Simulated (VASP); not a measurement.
# AlP (F-43m) in VASP: notebook, part 3 of 3

VASP 6.6.1.

**6. Phonons, r2SCAN**

This run uses another cell than the first one, of 20.12 Å³/atom.

File INCAR:

```
SYSTEM = AlP
ALGO = Normal
EDIFF = 1E-8
ENCUT = 550
GGA_COMPAT = .FALSE.
IBRION = 6
ISIF = 2
ISMEAR = 0
LASPH = .TRUE.
LCHARG = .FALSE.
LMIXTAU = .TRUE.
LREAL = .FALSE.
LWAVE = .FALSE.
METAGGA = R2SCAN
NELM = 120
NFREE = 2
NSW = 1
POTIM = 0.015
PREC = Accurate
SIGMA = 0.01
```

File KPOINTS:

```
k-points
0
G
  8 8 8
  0 0 0
```

File POSCAR:

```
AlP
1.0
    2.7199681729      2.7199681729      0.0000000000
   -2.7199681729      2.7199681729      0.0000000000
    0.0000000000      2.7199681729      2.7199681729
Al P
1 1
Direct
    0.0000000000      0.0000000000      0.0000000000
    0.7500000000      0.2500000000      0.5000000000
```

Potentials or basis: VASP PAW PBE potentials, release 64 (Al, P).

The run is started by

```console
> cat potpaw_PBE.64/Al/POTCAR potpaw_PBE.64/P/POTCAR > POTCAR
> mpirun -np 1 vasp_std > vasp.out
```

OUTCAR:

```text
SYSTEM = AlP
   EDIFF = 1E-8
   ENCUT = 550
   IBRION = 6
   ISIF = 2
   ISMEAR = 0
   LASPH = .TRUE.
   LREAL = .FALSE.
   METAGGA = R2SCAN
   NELM = 120
   NFREE = 2
   NSW = 1
   POTIM = 0.015
   PREC = Accurate

 ion  position               nearest neighbor table
   1  0.000  0.000  0.000-   2 2.36   2 2.36   2 2.36   2 2.36
   2  0.750  0.250  0.500-   1 2.36   1 2.36   1 2.36   1 2.36

  LATTYP: Found a face centered cubic cell.
 ALAT       =     5.4399363458

  Lattice vectors:

 A1 = (   0.0000000000,   2.7199681729,   2.7199681729)
 A2 = (   2.7199681729,   0.0000000000,   2.7199681729)
 A3 = (   2.7199681729,   2.7199681729,   0.0000000000)

Analysis of symmetry for initial positions (statically):
=====================================================================
 Subroutine PRICEL returns:
 Original cell was already a primitive cell.

 Routine SETGRP: Setting up the symmetry group for a
 face centered cubic supercell.

 Subroutine GETGRP returns: Found 24 space group operations
 (whereof 24 operations were pure point group operations)
 out of a pool of 48 trial point group operations.

The static configuration has the point symmetry T_d .

Analysis of symmetry for dynamics (positions and initial velocities):
=====================================================================
 Subroutine PRICEL returns:
 Original cell was already a primitive cell.

 Routine SETGRP: Setting up the symmetry group for a
 face centered cubic supercell.

 Subroutine GETGRP returns: Found 24 space group operations
 (whereof 24 operations were pure point group operations)
 out of a pool of 48 trial point group operations.

The dynamic configuration has the point symmetry T_d .

 Subroutine INISYM returns: Found 24 space group operations
 (whereof 24 operations are pure point group operations),
 and found     1 'primitive' translations

----------------------------------------------------------------------------------------

                                     Primitive cell

  volume of cell :      40.2459

  direct lattice vectors                    reciprocal lattice vectors
     2.719968173  2.719968173  0.000000000     0.183825680  0.183825680 -0.183825680
    -2.719968173  2.719968173  0.000000000    -0.183825680  0.183825680 -0.183825680
     0.000000000  2.719968173  2.719968173     0.000000000  0.000000000  0.367651361

  length of vectors
     3.846615879  3.846615879  3.846615879     0.318395418  0.318395418  0.367651361

  position of ions in fractional coordinates (direct lattice)
     0.000000000  0.000000000  0.000000000
     0.750000000  0.250000000  0.500000000

[... 100 lines left out ...]
   LORBIT       =      0    0 simple, 1 ext, 2 COOP (PROOUT), +10 PAW based schemes
   METAGGA = R2SCAN    functional components
   LHFCALC =     F    Hartree Fock is set to
   AEXX    =    0.0000 exact exchange contribution
   IVDW    =     0    specifies the selected vdW correction
   LEPSILON=     F    determine dielectric tensor
   LRPA    =     F    only Hartree local field effects (RPA)
 finite differences with symmetry
 non-spin polarized calculation
 Gauss-broadening in eV      SIGMA  =   0.01
  energy-cutoff  :      550.00
  volume of cell :       40.25
 maximum number of plane-waves:      1243
 NGX is ok and might be reduce to    30

--------------------------------------- Ionic step        1  -------------------------------------------

 number of electron       7.9999999 magnetization

 Free energy of the ion-electron system (eV)
  ---------------------------------------------------
  ext. energy  EPLUGINS =         0.00000000
  ---------------------------------------------------
  free energy    TOTEN  =       -17.20584362 eV

  energy without entropy =      -17.20584362  energy(sigma->0) =      -17.20584362

------------------------ aborting loop because EDIFF is reached ----------------------------------------

  FORCE on cell =-STRESS in cart. coord.  units (eV):
  Direction    XX          YY          ZZ          XY          YZ          ZX
  --------------------------------------------------------------------------------------
  -------------------------------------------------------------------------------------
  Total        0.4243423      0.4243423      0.4243423      0.0000000      0.0000000      0.0000000
  in kB       16.8929492     16.8929492     16.8929492      0.0000000      0.0000000      0.0000000
  external PRESSURE =      16.8929492 kB  Pullay stress =       0.0000000 kB
[... 131 lines left out ...]
--------------------------------------- Ionic step        5  -------------------------------------------

 number of electron       7.9999999 magnetization

 Free energy of the ion-electron system (eV)
  ---------------------------------------------------
  ext. energy  EPLUGINS =         0.00000000
  ---------------------------------------------------
  free energy    TOTEN  =       -17.20463586 eV

  energy without entropy =      -17.20463586  energy(sigma->0) =      -17.20463586

 E-fermi :   4.6307     XC(G=0):  -9.6746

 val. band max:        4.5523935912   @ k =   0.0000   0.0000   0.0000
 cond. band min:       6.3973492049   @ k =   0.5000   0.5000   0.0000
 fundamental gap:      1.8449556137
 Fermi energy:         4.6306739463

 k-point     1 :       0.0000    0.0000    0.0000
  band No.  band energies     occupation
      1      -7.5457      2.00000
      2       4.4645      2.00000
      3       4.5091      2.00000
      4       4.5524      2.00000
      5       8.6137      0.00000
      6       9.4865      0.00000
      7       9.5017      0.00000
      8       9.5183      0.00000
[... 243 lines left out ...]
 k-point    24 :       0.5000    0.2500    0.1250
  band No.  band energies     occupation
      1      -5.4363      2.00000
      2      -0.8473      2.00000
      3       1.8315      2.00000
      4       2.9860      2.00000
      5       8.8985      0.00000
      6       9.5439      0.00000
      7      11.9739      0.00000
      8      12.8238      0.00000

 [... further k-points ...]
[... 5 lines left out ...]
  --------------------------------------------------------------------------------------
  -------------------------------------------------------------------------------------
  Total        0.4246958      0.4279992      0.4279992      0.0000000     -0.1332777      0.0000000
  in kB       16.9070211     17.0385280     17.0385280      0.0000000     -5.3057465      0.0000000
  external PRESSURE =      16.9946924 kB  Pullay stress =       0.0000000 kB
[... 17 lines left out ...]
  FREE ENERGIE OF THE ION-ELECTRON SYSTEM (eV)
  ---------------------------------------------------
  free  energy   TOTEN  =       -17.2046358582 eV

  energy  without entropy=      -17.2046358582  energy(sigma->0) =      -17.20463586

 INTERNAL STRAIN TENSORS FROM DISPLACED ATOMS
 ============================================

 INTERNAL STRAIN TENSOR FOR ION    1 for displacements in x,y,z  (eV/Angst):
          X           Y           Z          XY          YZ          ZX
  --------------------------------------------------------------------------------
  x     0.00000    -0.00000    -0.00000    -0.00000    -8.83199     0.00000
  y    -0.00000     0.00000    -0.00000     0.00000     0.00000    -8.83199
  z    -0.00000    -0.00000     0.00000    -8.83199     0.00000     0.00000

 INTERNAL STRAIN TENSOR FOR ION    2 for displacements in x,y,z  (eV/Angst):
          X           Y           Z          XY          YZ          ZX
  --------------------------------------------------------------------------------
  x     0.00000     0.00000     0.00000    -0.00000     8.88642     0.00000
  y     0.00000     0.00000     0.00000     0.00000    -0.00000     8.88642
  z     0.00000     0.00000     0.00000     8.88642     0.00000     0.00000

 Eigenvectors and eigenvalues of the dynamical matrix
 ----------------------------------------------------

   1 f  =   13.478555 THz    84.688258 2PiTHz  449.596198 cm-1    55.742799 meV
             X         Y         Z           dx          dy          dz
      0.000000  0.000000  0.000000    -0.729388    0.000000    0.000000
      1.359984  4.079952  1.359984     0.684101   -0.000000    0.000000
[... 21 lines left out ...]
   6 f/i=    0.032999 THz     0.207337 2PiTHz    1.100720 cm-1     0.136472 meV
             X         Y         Z           dx          dy          dz
      0.000000  0.000000  0.000000    -0.000000    0.055981    0.681806
      1.359984  4.079952  1.359984    -0.000000    0.059687    0.726941

 ELASTIC MODULI CONTR FROM IONIC RELAXATION (kBar)
 Direction    XX          YY          ZZ          XY          YZ          ZX
 --------------------------------------------------------------------------------
 XX          -0.0000     -0.0000     -0.0000     -0.0000     -0.0000     -0.0000
 YY          -0.0000     -0.0000     -0.0000     -0.0000     -0.0000      0.0000
 ZZ          -0.0000     -0.0000     -0.0000     -0.0000     -0.0000     -0.0000
 XY          -0.0000     -0.0000     -0.0000   -291.3977     -0.0000      0.0000
 YZ          -0.0000     -0.0000     -0.0000     -0.0000   -291.3977     -0.0000
 ZX          -0.0000      0.0000     -0.0000      0.0000     -0.0000   -291.3977
 --------------------------------------------------------------------------------
```

OSZICAR:

```text
N       E                     dE             d eps       ncg     rms          rms(c)
DAV:   1     0.731650945649E+01    0.73165E+01   -0.34845E+03   472   0.831E+02
DAV:   2    -0.180467894295E+02   -0.25363E+02   -0.24470E+02   632   0.965E+01
[... 61 lines left out ...]
DAV:   5    -0.172043801260E+02    0.19354E-03   -0.56961E-04  1552   0.232E-01    0.126E-02
DAV:   6    -0.172046367933E+02   -0.25667E-03   -0.23945E-04  1536   0.144E-01    0.286E-03
DAV:   7    -0.172046358287E+02    0.96459E-06   -0.45138E-06  2456   0.237E-02    0.848E-04
DAV:   8    -0.172046357035E+02    0.12523E-06   -0.50725E-07  1784   0.687E-03    0.684E-04
DAV:   9    -0.172046358623E+02   -0.15878E-06   -0.19123E-07  1608   0.451E-03    0.171E-04
DAV:  10    -0.172046358582E+02    0.40900E-08   -0.34721E-08  1640   0.213E-03
   5 F= -.17204636E+02 E0= -.17204636E+02  d E =-.268780E-31
```

stdout:

```text
POSCAR found type information on POSCAR AlP
 POSCAR found :  2 types and       2 ions
 scaLAPACK will be used
 -----------------------------------------------------------------------------
|                                                                             |
|                                                                             |
|     You enforced a specific xc type in the INCAR file but a different       |
|     I HOPE YOU KNOW WHAT YOU ARE DOING!                                     |
|                                                                             |
 -----------------------------------------------------------------------------

 LDA part: xc-table for (None), standard interpolation
 POSCAR, INCAR and KPOINTS ok, starting setup
 FFT: planning ... GRIDC
 FFT: planning ... GRID_SOFT
 FFT: planning ... GRID
 WAVECAR not read
 entering main loop
 Found     2 degrees of freedom:
 Finite differences POTIM= 0.01500 DOF=   2
 bond charge predicted
 Finite differences progress:
 bond charge predicted
 Finite differences progress:
 bond charge predicted
 Finite differences progress:
 bond charge predicted
 Finite differences progress:
```

Wall time 7.7 min (1 thread of Intel Xeon 6975P-C (Granite Rapids), shared host); peak memory 0.22 GiB.

What came out:

- Highest phonon frequency at Γ, LO-TO splitting left out: 450 cm⁻¹

Phonon frequencies in cm⁻¹ (negative: imaginary):
```
              q point           frequencies
(0.000, 0.000, 0.000)  -1 -1 -1 450 450 450
```

Caveat: the cell stands under pressure or tension, which shifts response properties; the PAW data sets were made with another functional, which shifts forces and pressure a little.
